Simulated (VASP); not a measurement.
# B3As5 (P4/mmm) in VASP: notebook

Runs on B3As5. Level: PBE. Tasks: single point.

All numbers are computed with VASP 6.6.1; they aren't measurements. Logs are shortened: lines on timing, memory, paths and dates and some standing lists are left out, and cuts for length are marked.

**1. The cell of the first run**

The structure is tetragonal, space group P4/mmm (No. 123). The conventional cell has a = 6.481 Å, b = 6.481 Å, c = 5.825 Å, α = 90.00°, β = 90.00°, γ = 90.00°. Within 2.1 Å of B (site symmetry 4mm) lie 1 B at 1.58 Å. B (site symmetry 4/mmm) has 2 B at 1.58 Å within 2.1 Å. As (site symmetry m2m) has 2 B at 2.23 Å and 3 As at 2.54 to 2.89 Å within 3.0 Å. Within 4.8 Å of As (site symmetry 4/mmm) lie 8 As at 3.55 Å and 8 B at 4.77 Å.

The cell was generated, and may not be a known phase.

**2. Single point, PBE**

Contents of INCAR:

```
SYSTEM = B3As5
ALGO = Normal
EDIFF = 1E-6
ENCUT = 500
GGA = PE
GGA_COMPAT = .FALSE.
ISIF = 2
ISMEAR = 0
LASPH = .TRUE.
LCHARG = .TRUE.
LELF = .TRUE.
LREAL = .FALSE.
LVHAR = .TRUE.
LWAVE = .FALSE.
NBANDS = 27
NELM = 120
PREC = Accurate
SIGMA = 0.2
```

Contents of KPOINTS:

```
k-points
0
G
  4 4 3
  0 0 0
```

Contents of POSCAR:

```
B3As5
1.0
    6.4808576386      0.0000000000      0.0000000000
    0.0000000000      6.4808576386      0.0000000000
    0.0000000000      0.0000000000      5.8245193886
B As
3 5
Direct
    0.5000000000      0.5000000000      0.2281369063
    0.5000000000      0.5000000000      0.7718630937
    0.5000000000      0.5000000000      0.5000000000
    0.2231082915      0.5000000000      0.0000000000
    0.7768917085      0.5000000000      0.0000000000
    0.5000000000      0.2231082915      0.0000000000
    0.5000000000      0.7768917085      0.0000000000
    0.0000000000      0.0000000000      0.0000000000
```

Potentials or basis: VASP PAW PBE potentials, release 64 (B, As).

Command:

```sh
cat potpaw_PBE.64/B/POTCAR potpaw_PBE.64/As/POTCAR > POTCAR
mpirun -np 1 vasp_std > vasp.out
```

OUTCAR:

```text
SYSTEM = B3As5
   EDIFF = 1E-6
   ENCUT = 500
   GGA = PE
   ISIF = 2
   ISMEAR = 0
   LASPH = .TRUE.
   LREAL = .FALSE.
   NELM = 120
   PREC = Accurate

 ion  position               nearest neighbor table
   1  0.500  0.500  0.228-   3 1.58   4 2.23   5 2.23   6 2.23   7 2.23
   2  0.500  0.500  0.772-   3 1.58   4 2.23   5 2.23   6 2.23   7 2.23
   3  0.500  0.500  0.500-   1 1.58   2 1.58
   4  0.223  0.500  0.000-   1 2.23   2 2.23   6 2.54   7 2.54   5 2.89
   5  0.777  0.500  0.000-   1 2.23   2 2.23   6 2.54   7 2.54   4 2.89
   6  0.500  0.223  0.000-   1 2.23   2 2.23   4 2.54   5 2.54   7 2.89
   7  0.500  0.777  0.000-   1 2.23   2 2.23   4 2.54   5 2.54   6 2.89
   8  0.000  0.000  0.000-

  LATTYP: Found a simple tetragonal cell.
 ALAT       =     6.4808576386
 C/A-ratio  =     0.8987266367

  Lattice vectors:

 A1 = (   6.4808576386,   0.0000000000,   0.0000000000)
 A2 = (   0.0000000000,   6.4808576386,   0.0000000000)
 A3 = (   0.0000000000,   0.0000000000,   5.8245193886)

Analysis of symmetry for initial positions (statically):
=====================================================================
 Subroutine PRICEL returns:
 Original cell was already a primitive cell.

 Routine SETGRP: Setting up the symmetry group for a
 simple tetragonal supercell.

 Subroutine GETGRP returns: Found 16 space group operations
 (whereof 16 operations were pure point group operations)
 out of a pool of 16 trial point group operations.

The static configuration has the point symmetry D_4h.

Analysis of symmetry for dynamics (positions and initial velocities):
=====================================================================
 Subroutine PRICEL returns:
 Original cell was already a primitive cell.

 Routine SETGRP: Setting up the symmetry group for a
 simple tetragonal supercell.

 Subroutine GETGRP returns: Found 16 space group operations
 (whereof 16 operations were pure point group operations)
 out of a pool of 16 trial point group operations.

The dynamic configuration has the point symmetry D_4h.

 Subroutine INISYM returns: Found 16 space group operations
 (whereof 16 operations are pure point group operations),
 and found     1 'primitive' translations

----------------------------------------------------------------------------------------

                                     Primitive cell

  volume of cell :     244.6386

  direct lattice vectors                    reciprocal lattice vectors
     6.480857639  0.000000000  0.000000000     0.154300566  0.000000000  0.000000000
     0.000000000  6.480857639  0.000000000     0.000000000  0.154300566  0.000000000
     0.000000000  0.000000000  5.824519389     0.000000000  0.000000000  0.171687985

  length of vectors
     6.480857639  6.480857639  5.824519389     0.154300566  0.154300566  0.171687985

  position of ions in fractional coordinates (direct lattice)
     0.500000000  0.500000000  0.228136906
     0.500000000  0.500000000  0.771863094
     0.500000000  0.500000000  0.500000000
     0.223108291  0.500000000  0.000000000
     0.776891709  0.500000000  0.000000000
     0.500000000  0.223108291  0.000000000
     0.500000000  0.776891709  0.000000000
     0.000000000  0.000000000  0.000000000

  ion indices of the primitive-cell ions
   primitive index   ion index
                 1           1
                 2           2
                 3           3
                 4           4
                 5           5
                 6           6
                 7           7
                 8           8

----------------------------------------------------------------------------------------

 KPOINTS: k-points

Automatic generation of k-mesh.
 Grid dimensions read from file:
 generate k-points for:    4    4    3

 Generating k-lattice:

  Cartesian coordinates                     Fractional coordinates (reciprocal lattice)
     0.038575141  0.000000000  0.000000000     0.250000000  0.000000000  0.000000000
     0.000000000  0.038575141  0.000000000     0.000000000  0.250000000  0.000000000
     0.000000000  0.000000000  0.057229328     0.000000000  0.000000000  0.333333333

  Length of vectors
     0.038575141  0.038575141  0.057229328

  Shift w.r.t. Gamma in fractional coordinates (k-lattice)
     0.000000000  0.000000000  0.000000000

 Subroutine IBZKPT returns following result:
 ===========================================

 Found     12 irreducible k-points:

 Following reciprocal coordinates:
            Coordinates               Weight
  0.000000  0.000000  0.000000      1.000000
  0.250000  0.000000  0.000000      4.000000
  0.500000  0.000000  0.000000      2.000000
  0.250000  0.250000  0.000000      4.000000
  0.500000  0.250000  0.000000      4.000000
  0.500000  0.500000  0.000000      1.000000
  0.000000  0.000000  0.333333      2.000000
  0.250000  0.000000  0.333333      8.000000
  0.500000  0.000000  0.333333      4.000000
  0.250000  0.250000  0.333333      8.000000
  0.500000  0.250000  0.333333      8.000000
  0.500000  0.500000  0.333333      2.000000
   k-points           NKPTS =     12   k-points in BZ     NKDIM =     12   number of bands    NBANDS=     27
   number of dos      NEDOS =    301   number of ions     NIONS =      8
   total plane-waves  NPLWV =  96768
   dimension x,y,z NGX =    48 NGY =   48 NGZ =   42
   dimension x,y,z NGXF=    96 NGYF=   96 NGZF=   84
   ions per type =               3   5
   NGX,Y,Z   is equivalent  to a cutoff of  12.31, 12.31, 11.99 a.u.
   NGXF,Y,Z  is equivalent  to a cutoff of  24.63, 24.63, 23.98 a.u.
 SYSTEM =  B3As5
   PREC   = accura    normal or accurate (medium, high low for compatibility)
   ISTART =      0    job   : 0-new  1-cont  2-samecut
   ICHARG =      2    charge: 1-file 2-atom 10-const
   ISPIN  =      1    spin polarized calculation?
   LNONCOLLINEAR =      F non collinear calculations
   LSORBIT =      F    spin-orbit coupling
   LASPH  =      T    aspherical Exc in radial PAW
   ENCUT  =  500.0 eV  36.75 Ry    6.06 a.u.  11.82 11.82 10.62*2*pi/ulx,y,z
   NELM   =    120;   NELMIN=  2; NELMDL= -5     # of ELM steps
   EDIFF  = 0.1E-05   stopping-criterion for ELM
   LREAL  =      F    real-space projection
[... 7 lines left out ...]
   TEBEG  =    0.0;   TEEND  =   0.0 temperature during run
   PSTRESS=    0.0 pullay stress
   NELECT =      34.0000    total number of electrons
   NUPDOWN=      -1.0000    fix difference up-down
   EMIN   =  10.00;   EMAX   =-10.00  energy-range for DOS
   EFERMI =   0.00;   METHOD = LEGACY
   ISMEAR =     0;   SIGMA  =   0.20  broadening in eV -4-tet -1-fermi 0-gaus
   EFERMI_NEDOS =   21; number of points for ismear=-14 and -15
   IALGO  =     38    algorithm
   IMIX   =      4    mixing-type and parameters
     AMIX     =   0.40;   BMIX     =  1.00
     AMIX_MAG =   1.60;   BMIX_MAG =  1.00
  volume/ion in A,a.u.               =      30.58       206.36
  Fermi-wavevector in a.u.,A,eV,Ry     =   0.847994  1.602476  9.783866  0.719094
  Thomas-Fermi vector in A             =   1.963588
   LORBIT       =      0    0 simple, 1 ext, 2 COOP (PROOUT), +10 PAW based schemes
   GGA     = PE    functional components
   LHFCALC =     F    Hartree Fock is set to
   AEXX    =    0.0000 exact exchange contribution
   IVDW    =     0    specifies the selected vdW correction
   LEPSILON=     F    determine dielectric tensor
   LRPA    =     F    only Hartree local field effects (RPA)
 non-spin polarized calculation
 Gauss-broadening in eV      SIGMA  =   0.20
  energy-cutoff  :      500.00
  volume of cell :      244.64
 maximum number of plane-waves:      6240
 NGX is ok and might be reduce to    48

 number of electron      33.9999998 magnetization

 Free energy of the ion-electron system (eV)
  ---------------------------------------------------
  ext. energy  EPLUGINS =         0.00000000
  ---------------------------------------------------
  free energy    TOTEN  =       -35.79217897 eV

  energy without entropy =      -35.61114775  energy(sigma->0) =      -35.70166336

 E-fermi :   0.6630     XC(G=0):  -7.0034

 val. band max:        0.6529661903   @ k =   0.0000   0.0000   0.0000
 cond. band min:       0.6703075234   @ k =   0.5000   0.0000   0.0000
 fundamental gap:      0.0173413330
 Fermi energy:         0.6630240836

 k-point     1 :       0.0000    0.0000    0.0000
  band No.  band energies     occupation
      1     -14.4317      2.00000
      2     -10.5816      2.00000
      3     -10.5816      2.00000
      4      -8.8471      2.00000
      5      -8.8171      2.00000
      6      -7.3025      2.00000
[... 19 lines left out ...]
     26       4.5072      0.00000
     27       5.3375      0.00000

 k-point     2 :       0.2500    0.0000    0.0000
  band No.  band energies     occupation
      1     -14.3843      2.00000
      2     -11.0088      2.00000
      3     -10.5735      2.00000
      4      -8.7252      2.00000
      5      -8.4167      2.00000
      6      -7.2697      2.00000
[... 19 lines left out ...]
     26       4.8784      0.00000
     27       5.5026      0.00000

 k-point     3 :       0.5000    0.0000    0.0000
  band No.  band energies     occupation
      1     -14.3331      2.00000
      2     -11.3204      2.00000
      3     -10.5655      2.00000
      4      -8.5799      2.00000
      5      -8.2838      2.00000
      6      -7.1960      2.00000
[... 234 lines left out ...]
      1     -14.2636      2.00000
      2     -11.2778      2.00000
      3     -10.9453      2.00000
      4      -8.6765      2.00000
      5      -8.3242      2.00000
      6      -7.5634      2.00000
[... 19 lines left out ...]
     26       4.8860      0.00000
     27       5.6907      0.00000

 k-point    12 :       0.5000    0.5000    0.3333
  band No.  band energies     occupation
      1     -14.2114      2.00000
      2     -11.2469      2.00000
      3     -11.2469      2.00000
      4      -8.7772      2.00000
      5      -8.3148      2.00000
      6      -6.9055      2.00000
[... 19 lines left out ...]
     26       4.2569      0.00000
     27       6.0430      0.00000

------------------------ aborting loop because EDIFF is reached ----------------------------------------

  FORCE on cell =-STRESS in cart. coord.  units (eV):
  Direction    XX          YY          ZZ          XY          YZ          ZX
  --------------------------------------------------------------------------------------
  -------------------------------------------------------------------------------------
  Total        0.2933211      0.2933211     -0.3502411      0.0000000      0.0000000      0.0000000
  in kB        1.9210062      1.9210062     -2.2937844      0.0000000      0.0000000      0.0000000
  external PRESSURE =       0.5160760 kB  Pullay stress =       0.0000000 kB

 VOLUME and BASIS-vectors are now :
 -----------------------------------------------------------------------------
  energy-cutoff  :      500.00
  volume of cell :      244.64
      direct lattice vectors                 reciprocal lattice vectors
     6.480857639  0.000000000  0.000000000     0.154300566  0.000000000  0.000000000
     0.000000000  6.480857639  0.000000000     0.000000000  0.154300566  0.000000000
     0.000000000  0.000000000  5.824519389     0.000000000  0.000000000  0.171687985

 POSITION                                       TOTAL-FORCE (eV/Angst)
 -----------------------------------------------------------------------------------
      3.24043      3.24043      1.32879         0.000000     -0.000000      0.064643
      3.24043      3.24043      4.49573        -0.000000     -0.000000     -0.064643
      3.24043      3.24043      2.91226         0.000000     -0.000000      0.000000
      1.44593      3.24043      0.00000        -0.139545     -0.000000      0.000000
      5.03492      3.24043      0.00000         0.139545     -0.000000      0.000000
      3.24043      1.44593      0.00000        -0.000000     -0.139545      0.000000
      3.24043      5.03492      0.00000         0.000000      0.139545     -0.000000
      0.00000      0.00000      0.00000         0.000000     -0.000000      0.000000
 -----------------------------------------------------------------------------------
    total drift:                                0.000000      0.000000      0.000000

  FREE ENERGIE OF THE ION-ELECTRON SYSTEM (eV)
  ---------------------------------------------------
  free  energy   TOTEN  =       -35.7921789735 eV

  energy  without entropy=      -35.6111477471  energy(sigma->0) =      -35.70166336
```

Wall time 2.4 min (1 thread of Intel Xeon 8259CL, shared host); peak memory 0.32 GiB.

What came out:

* Free energy: -35.7922 eV
* Pressure: 0.1 GPa
* Largest force: 0.140 eV/Å
* Band gap on the k mesh: zero (bands 17 and 18 overlap by 0.44 eV)

Forces in eV/Å, atoms in the order of the input:
```
B    0.000  0.000  0.065
B    0.000  0.000 -0.065
B    0.000  0.000  0.000
As  -0.140  0.000  0.000
As   0.140  0.000  0.000
As   0.000 -0.140  0.000
As   0.000  0.140  0.000
As   0.000  0.000  0.000
```

Levels at points of the mesh, in eV from the Fermi level:
| k point | band 14 | band 15 | band 16 | band 17 | band 18 | band 19 | band 20 | band 21 |
| --- | --- | --- | --- | --- | --- | --- | --- | --- |
| (0.00, 0.00, 0.00) | -2.06 | -1.33 | -1.33 | -0.22 | -0.01 | 0.50 | 0.50 | 1.47 |
| (0.50, 0.00, 0.00) | -1.40 | -0.52 | 0.01 | 0.11 | 0.13 | 0.26 | 0.31 | 0.62 |
| (0.50, 0.50, 0.00) | -2.27 | -0.71 | -0.71 | -0.17 | -0.17 | 0.02 | 1.20 | 1.77 |

Caveat: semilocal functionals underestimate gaps, and a narrow one can read as zero.

[end of part 1 of 2]

The gap in the log of VASP goes by the Fermi energy; the results here count the filled bands.